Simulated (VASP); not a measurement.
Write the native input for VASP 6.6.1 that does the following.

```yaml
Task: relaxation of cell and atoms
Functional: PBEsol
Potentials_or_basis: VASP PAW PBE potentials, release 64 (Ti_sv)
Cutoff: 500 eV
k_mesh: 7 × 7 × 4
Occupations: methfessel-paxton, width 0.1 eV
Spin: no spin polarisation
Target_pressure: 5 GPa
Dipole_correction: no
Further_INCAR_settings: ALGO = Normal; EDIFF = 1e-07; IBRION = 2; EDIFFG = -0.01; NSW = 80; ISIF = 3
```

The structure of Ti lies in POSCAR:

```
Ti
1.0
    2.9200000000      0.0000000000      0.0000000000
   -1.4600000000      2.5287941791      0.0000000000
    0.0000000000      0.0000000000      4.7683600000
Ti
2
Direct
    0.3333333333      0.6666666667      0.2500000000
    0.6666666667      0.3333333333      0.7500000000
```

The input as run:

INCAR

```
ALGO = Normal
EDIFF = 1E-7
EDIFFG = -0.01
ENCUT = 500
GGA = PS
GGA_COMPAT = False
IBRION = 2
ISIF = 3
ISMEAR = 1
LASPH = True
LCHARG = False
LREAL = False
LWAVE = False
NELM = 120
NELMIN = 4
NSW = 80
PREC = Accurate
PSTRESS = 50.0
SIGMA = 0.1
```

KPOINTS

```
k-points
0
Gamma
  7 7 4
```

Potentials or basis: VASP PAW PBE potentials, release 64 (Ti_sv).

Command:

```sh
$ cat potpaw_PBE.64/Ti_sv/POTCAR > POTCAR
$ mpirun -np 1 vasp_std > vasp.out
```

It gave:

```
Relaxed volume                                             : 16.05 Å³/atom
Relaxed cell                                               : a = 2.845 Å, b = 2.845 Å, c = 4.579 Å, α = 90.00°, β = 90.00°, γ = 120.00°
Space group after relaxing (to 0.1 Å)                      : P6_3/mmc (No. 194)
Energy change on relaxing (the run minimises the enthalpy) : -8.1 meV/atom
Ionic steps                                                : 6
Pressure after relaxing                                    : 5.1 GPa
Band gap on the k mesh                                     : zero (bands 12 and 13 overlap by 1.01 eV)
```

Caveat: the cell is relaxed towards a set pressure, so the run minimises the enthalpy, not the energy; the PAW data sets were made with another functional, which shifts forces and pressure a little.

It took 76 s on 1 thread of Intel Xeon 8481C (shared host), peak memory 0.16 GiB.
